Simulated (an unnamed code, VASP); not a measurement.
**ScAl3P2: VASP beside the unnamed code**

```
Sc Al P
1.0
     5.34834    0.00000    0.00000
    -2.67417    4.63180    0.00000
     0.00000    0.00000    4.12846
Sc Al P
1 3 2
Direct
  0.00000 0.00000 0.00000
  0.50000 0.00000 0.50000
  0.00000 0.50000 0.50000
  0.50000 0.50000 0.50000
  0.66667 0.33333 0.00000
  0.33333 0.66667 0.00000
```

Change from the starting cell: species swapped into the NdSi2Rh3 type (P6/mmm, No. 191).

Alike in both runs: functional PBE; k mesh 12 × 12 × 10; occupations gaussian, width 0.1 eV; no spin polarisation.

The unnamed code relaxed the structure, and its values are those at the end. VASP's run is a single point on that final structure, the one shown.

```csv
,VASP,unnamed code
version,VASP 6.6.1,unnamed code
potentials or method,"VASP PAW PBE potentials, release 64 (Sc_sv, Al, P)","scalar-relativistic, plane waves, PAW"
plane-wave cutoff (eV),520,420
valence electrons in the cell,30,30
```

```tsv
	VASP	unnamed code	unnamed code less VASP
gap on the k mesh at the Fermi level (eV)	none	none	-
pressure (GPa)	0.0	0.0	+0.04
```

A gap of «none» marks a metal or a gap that the smearing closes.

Time and hardware:

- unnamed code: 267 s of wall time on 1 thread of an AMD EPYC (Zen 3), started by `dft run input.yaml --threads 1 --pin off --max-ram 2560MiB --backend cpu --events-out ev --progress --plain --runs-dir out`.

Each run was timed once on a shared host, so it is rough. The unnamed code's time covers its whole relaxation, of 10 steps. The unnamed code was a development build. These times show the scale of the cost.
